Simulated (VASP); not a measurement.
# YP2 (C222) in VASP: notebook

Runs on YP2. Level: PBEsol. Tasks: single point.

All numbers are computed with VASP 6.6.1; they aren't measurements. Logs are shortened: lines on timing, memory, paths and dates and some standing lists are left out, and cuts for length are marked.

### Step 1. The cell of the first run

The structure is orthorhombic, space group C222 (No. 21). Conventional cell: a = 3.200 Å, b = 5.625 Å, c = 6.761 Å, α = 90.00°, β = 90.00°, γ = 90.00°. Within 3.9 Å of Y (site symmetry 222) lie 8 P at 2.96 to 3.73 Å and 6 Y at 3.20 to 3.24 Å. P (site symmetry 2) has 10 P at 2.41 to 3.34 Å and 2 Y at 2.96 Å within 3.4 Å.

### Step 2. Single point, PBEsol (Sb replaced by P, lengths x 0.918, strained)

INCAR

```
SYSTEM = YP2
PREC = Accurate
ENCUT = 520
EDIFF = 1E-7
ISMEAR = 0
SIGMA = 0.1
LREAL = .False.
LASPH = .True.
NELM = 100
ALGO = Normal
ISIF = 2
LWAVE = .False.
LCHARG = .True.
GGA = PS
LELF = .True.
LVHAR = .True.
NBANDS = 18
```

KPOINTS

```
regular mesh
0
Gamma
  6 6 4
  0 0 0
```

POSCAR

```
YP2
1.0
    1.6001678229     -2.8124928689      0.0000000000
    1.6001678229      2.8124928689      0.0000000000
    0.0000000000      0.0000000000      6.7608288625
Y P
1 2
Direct
    0.0000000000      0.0000000000      0.0000000000
    0.5000000000      0.0000000000      0.6330295445
    0.0000000000      0.5000000000      0.3669704555
```

Potentials or basis: VASP PAW PBE potentials, release 64 (Y_sv, P).

Run with:

```sh
cat potpaw_PBE.64/Y_sv/POTCAR potpaw_PBE.64/P/POTCAR > POTCAR
mpirun -np 1 vasp_std > vasp.out
```

OUTCAR:

```text
SYSTEM = YP2
   PREC = Accurate
   ENCUT = 520
   EDIFF = 1E-7
   ISMEAR = 0
   LREAL = .False.
   LASPH = .True.
   NELM = 100
   ISIF = 2
   GGA = PS

 ion  position               nearest neighbor table
   1  0.000  0.000  0.000-   2 2.96   3 2.96   3 2.96   2 2.96
   2  0.500  0.000  0.633-   3 2.41   3 2.41   1 2.96   1 2.96
   3  0.000  0.500  0.367-   2 2.41   2 2.41   1 2.96   1 2.96

  LATTYP: Found a base centered orthorhombic cell.
 ALAT       =     3.2003356458
 B/A-ratio  =     1.7576236871
 C/A-ratio  =     2.1125374369

  Lattice vectors:

 A1 = (   1.6001678229,  -2.8124928689,   0.0000000000)
 A2 = (   1.6001678229,   2.8124928689,   0.0000000000)
 A3 = (   0.0000000000,   0.0000000000,   6.7608288625)

Analysis of symmetry for initial positions (statically):
=====================================================================
 Subroutine PRICEL returns:
 Original cell was already a primitive cell.

 Routine SETGRP: Setting up the symmetry group for a
 base centered orthorhombic supercell.

 Subroutine GETGRP returns: Found  4 space group operations
 (whereof  4 operations were pure point group operations)
 out of a pool of  8 trial point group operations.

The static configuration has the point symmetry D_2 .

Analysis of symmetry for dynamics (positions and initial velocities):
=====================================================================
 Subroutine PRICEL returns:
 Original cell was already a primitive cell.

 Routine SETGRP: Setting up the symmetry group for a
 base centered orthorhombic supercell.

 Subroutine GETGRP returns: Found  4 space group operations
 (whereof  4 operations were pure point group operations)
 out of a pool of  8 trial point group operations.

The dynamic configuration has the point symmetry D_2 .

 Subroutine INISYM returns: Found  4 space group operations
 (whereof  4 operations are pure point group operations),
 and found     1 'primitive' translations

----------------------------------------------------------------------------------------

                                     Primitive cell

  volume of cell :      60.8537

  direct lattice vectors                    reciprocal lattice vectors
     1.600167823 -2.812492869  0.000000000     0.312467226 -0.177778229  0.000000000
     1.600167823  2.812492869  0.000000000     0.312467226  0.177778229  0.000000000
     0.000000000  0.000000000  6.760828863     0.000000000  0.000000000  0.147910858

  length of vectors
[... 83 lines left out ...]
   NELM   =    100;   NELMIN=  2; NELMDL= -5     # of ELM steps
   EDIFF  = 0.1E-06   stopping-criterion for ELM
   LREAL  =      F    real-space projection
   EDIFFG = 0.1E-05   stopping-criterion for IOM
   NSW    =      0    number of steps for IOM
   IBRION =     -1    ionic relax: 0-MD 1-quasi-New 2-CG
   NFREE  =      0    steps in history (QN), initial steepest desc. (CG)
   ISIF   =      2    stress and relaxation
   ISYM   =      2    0-nonsym 1-usesym 2-fastsym
   POTIM  = 0.5000    time-step for ionic-motion
   TEBEG  =    0.0;   TEEND  =   0.0 temperature during run
   PSTRESS=    0.0 pullay stress
   NELECT =      21.0000    total number of electrons
   NUPDOWN=      -1.0000    fix difference up-down
   EMIN   =  10.00;   EMAX   =-10.00  energy-range for DOS
   EFERMI =   0.00;   METHOD = LEGACY
   ISMEAR =     0;   SIGMA  =   0.10  broadening in eV -4-tet -1-fermi 0-gaus
   EFERMI_NEDOS =   21; number of points for ismear=-14 and -15
   IALGO  =     38    algorithm
   IMIX   =      4    mixing-type and parameters
     AMIX     =   0.40;   BMIX     =  1.00
     AMIX_MAG =   1.60;   BMIX_MAG =  1.00
  volume/ion in A,a.u.               =      20.28       136.89
  Fermi-wavevector in a.u.,A,eV,Ry     =   1.148292  2.169957 17.940292  1.318574
  Thomas-Fermi vector in A             =   2.284968
   LORBIT       =      0    0 simple, 1 ext, 2 COOP (PROOUT), +10 PAW based schemes
   GGA     = PS    functional components
   LHFCALC =     F    Hartree Fock is set to
   AEXX    =    0.0000 exact exchange contribution
   IVDW    =     0    specifies the selected vdW correction
   LEPSILON=     F    determine dielectric tensor
   LRPA    =     F    only Hartree local field effects (RPA)
 non-spin polarized calculation
 Gauss-broadening in eV      SIGMA  =   0.10
  energy-cutoff  :      520.00
  volume of cell :       60.85
 maximum number of plane-waves:      1660
   NGX = 13   NGY = 13   NGZ = 25

 number of electron      20.9999999 magnetization

 Free energy of the ion-electron system (eV)
  ---------------------------------------------------
  ext. energy  EPLUGINS =         0.00000000
  ---------------------------------------------------
  free energy    TOTEN  =       -18.40171112 eV

  energy without entropy =      -18.38809391  energy(sigma->0) =      -18.39490251

 E-fermi :   5.8864     XC(G=0): -10.5777

 val. band max:        5.8785968976   @ k =   0.1667   0.1667   0.2500
 cond. band min:       5.8904736432   @ k =   0.0000   0.0000   0.2500
 fundamental gap:      0.0118767456
 Fermi energy:         5.8864086178

 k-point     1 :       0.0000    0.0000    0.0000
  band No.  band energies     occupation
      1     -36.3398      2.00000
      2     -16.4785      2.00000
      3     -15.8418      2.00000
      4     -15.7969      2.00000
      5      -8.0159      2.00000
      6      -3.4851      2.00000
[... 481 lines left out ...]
      5      -5.6869      2.00000
      6      -1.9668      2.00000
[... 10 lines left out ...]
     17      11.2088      0.00000
     18      13.0018      0.00000

 [... further k-points ...]

------------------------ aborting loop because EDIFF is reached ----------------------------------------

  FORCE on cell =-STRESS in cart. coord.  units (eV):
  Direction    XX          YY          ZZ          XY          YZ          ZX
  --------------------------------------------------------------------------------------
  -------------------------------------------------------------------------------------
  Total        0.6819840      0.2342477     -8.3971877      0.0000000      0.0000000      0.0000000
  in kB       17.9555156      6.1673568   -221.0841158      0.0000000      0.0000000      0.0000000
  external PRESSURE =     -65.6537478 kB  Pullay stress =       0.0000000 kB

 VOLUME and BASIS-vectors are now :
 -----------------------------------------------------------------------------
  energy-cutoff  :      520.00
  volume of cell :       60.85
      direct lattice vectors                 reciprocal lattice vectors
     1.600167823 -2.812492869  0.000000000     0.312467226 -0.177778229  0.000000000
     1.600167823  2.812492869  0.000000000     0.312467226  0.177778229  0.000000000
     0.000000000  0.000000000  6.760828863     0.000000000  0.000000000  0.147910858

 POSITION                                       TOTAL-FORCE (eV/Angst)
 -----------------------------------------------------------------------------------
      0.00000      0.00000      0.00000         0.000000      0.000000      0.000000
      0.80008     -1.40625      4.27980         0.000000     -0.000000     -0.697515
      0.80008      1.40625      2.48102        -0.000000     -0.000000      0.697515
 -----------------------------------------------------------------------------------
    total drift:                               -0.000000     -0.000000      0.000000

  FREE ENERGIE OF THE ION-ELECTRON SYSTEM (eV)
  ---------------------------------------------------
  free  energy   TOTEN  =       -18.4017111157 eV

  energy  without entropy=      -18.3880939130  energy(sigma->0) =      -18.39490251
```

OSZICAR:

```text
N       E                     dE             d eps       ncg     rms          rms(c)
DAV:   1     0.630731240836E+02    0.63073E+02   -0.98069E+03  1404   0.106E+03
DAV:   2    -0.148228729283E+02   -0.77896E+02   -0.76032E+02  1800   0.207E+02
DAV:   3    -0.185554565101E+02   -0.37326E+01   -0.36907E+01  2038   0.334E+01
DAV:   4    -0.186494260799E+02   -0.93970E-01   -0.93859E-01  1914   0.531E+00
DAV:   5    -0.186508809685E+02   -0.14549E-02   -0.14546E-02  1990   0.579E-01    0.272E+01
DAV:   6    -0.184479218974E+02    0.20296E+00   -0.26663E-01  1526   0.284E+00    0.160E+01
DAV:   7    -0.184158332516E+02    0.32089E-01   -0.39551E-01  1974   0.326E+00    0.274E+00
DAV:   8    -0.184058434588E+02    0.99898E-02   -0.12837E-01  1728   0.129E+00    0.977E-01
DAV:   9    -0.184017721196E+02    0.40713E-02   -0.22761E-02  1508   0.813E-01    0.186E-01
DAV:  10    -0.184016973185E+02    0.74801E-04   -0.12103E-03  1748   0.210E-01    0.873E-02
DAV:  11    -0.184017099781E+02   -0.12660E-04   -0.11929E-04  1676   0.714E-02    0.222E-02
DAV:  12    -0.184017110290E+02   -0.10510E-05   -0.51853E-06  2070   0.141E-02    0.684E-03
DAV:  13    -0.184017111157E+02   -0.86647E-07   -0.55327E-07  1654   0.384E-03
   1 F= -.18401711E+02 E0= -.18394903E+02  d E =-.136172E-01
```

stdout:

```text
POSCAR found type information on POSCAR Y P
 POSCAR found :  2 types and       3 ions
 scaLAPACK will be used
 -----------------------------------------------------------------------------
|                                                                             |
|                                                                             |
|     You enforced a specific xc type in the INCAR file but a different       |
|     I HOPE YOU KNOW WHAT YOU ARE DOING!                                     |
|                                                                             |
 -----------------------------------------------------------------------------

 LDA part: xc-table for (Slater+PW92), standard interpolation
 POSCAR, INCAR and KPOINTS ok, starting setup
 FFT: planning ... GRIDC
 FFT: planning ... GRID_SOFT
 FFT: planning ... GRID
 WAVECAR not read
 entering main loop
```

Run time: 30 s. Hardware: 1 thread of Intel Xeon Platinum 8124M at 3.00GHz (Skylake/Cascade Lake), shared host; peak memory 0.21 GiB.

What came out:

| Quantity | Value |
| --- | --- |
| Free energy | -18.4017 eV |
| Pressure | -6.6 GPa |
| Largest force | 0.698 eV/Å |
| Band gap on the k mesh | zero (an odd number of electrons rules out a gap without spin polarisation) |

Forces on the atoms (eV/Å):
```
Y    0.000  0.000  0.000
P    0.000  0.000 -0.698
P    0.000  0.000  0.698
```

Stress tensor (GPa, compression positive):
```
  1.80   0.00   0.00
  0.00   0.62   0.00
  0.00   0.00 -22.11
```

Caveat: the k points lie up to 0.38 Å⁻¹ apart, too coarse for converged energies and pressures of a metal; the cell differs from its parent crystal (Sb replaced by P, lengths x 0.918, strained); the PAW data sets were made with another functional, which shifts forces and pressure a little; an odd number of electrons without spin polarisation forces a metal; a magnetic or distorted state may lie lower.

### Step 3. Single point, PBEsol (Sb replaced by P, lengths x 0.918, strained)

INCAR

```
SYSTEM = YP2
ALGO = Normal
EDIFF = 1E-6
ENCUT = 520
GGA = PS
ISIF = 2
ISMEAR = 0
LASPH = .True.
LCHARG = .True.
LELF = .True.
LREAL = .False.
LVHAR = .True.
LWAVE = .False.
NBANDS = 18
NELM = 100
PREC = Accurate
SIGMA = 0.1
```

KPOINTS

```
k-points
0
Gamma
  16 16 6
  0 0 0
```

POSCAR is that of step 2.

Potentials or basis: VASP PAW PBE potentials, release 64 (Y_sv, P).

Run with:

```sh
cat potpaw_PBE.64/Y_sv/POTCAR potpaw_PBE.64/P/POTCAR > POTCAR
mpirun -np 1 vasp_std > vasp.out
```

It took 2.9 min on 1 thread of Intel Xeon Platinum 8124M at 3.00GHz (Skylake/Cascade Lake), shared host; peak memory 0.45 GiB.

Results (log left out):

- Free energy: -18.4506 eV
- Pressure: -6.8 GPa
- Largest force: 0.786 eV/Å
- Band gap on the k mesh: zero (an odd number of electrons rules out a gap without spin polarisation)

Forces in eV/Å, atoms in the order of the input:
```
Y    0.000  0.000  0.000
P    0.000  0.000 -0.786
P    0.000  0.000  0.786
```

Stress tensor (GPa, compression positive):
```
  1.05   0.00   0.00
  0.00   1.08   0.00
  0.00   0.00 -22.39
```

Levels at points of the mesh, in eV from the Fermi level:
| k point | band 8 | band 9 | band 10 | band 11 | band 12 | band 13 | band 14 | band 15 |
| --- | --- | --- | --- | --- | --- | --- | --- | --- |
| (0.00, 0.00, 0.00) | -1.11 | 0.21 | 1.64 | 2.17 | 2.22 | 2.66 | 2.83 | 4.05 |
| (0.50, 0.00, 0.00) | -4.42 | -1.91 | -0.69 | -0.67 | 0.89 | 1.94 | 2.06 | 3.42 |
| (0.50, 0.50, 0.00) | -2.47 | -2.20 | -1.80 | -0.72 | 0.46 | 2.64 | 2.78 | 3.61 |
| (0.00, 0.00, 0.50) | -2.47 | 0.16 | 1.56 | 2.13 | 2.45 | 2.55 | 2.88 | 4.33 |
| (0.50, 0.00, 0.50) | -4.59 | -1.70 | -1.19 | 0.10 | 0.20 | 1.39 | 3.73 | 4.26 |
| (0.50, 0.50, 0.50) | -3.48 | -3.22 | -1.28 | -1.03 | 1.70 | 3.12 | 3.39 | 4.03 |

Caveat: the cell differs from its parent crystal (Sb replaced by P, lengths x 0.918, strained); the stress differs along the axes, from -22 to 1 GPa; the PAW data sets were made with another functional, which shifts forces and pressure a little; an odd number of electrons without spin polarisation forces a metal; a magnetic or distorted state may lie lower.
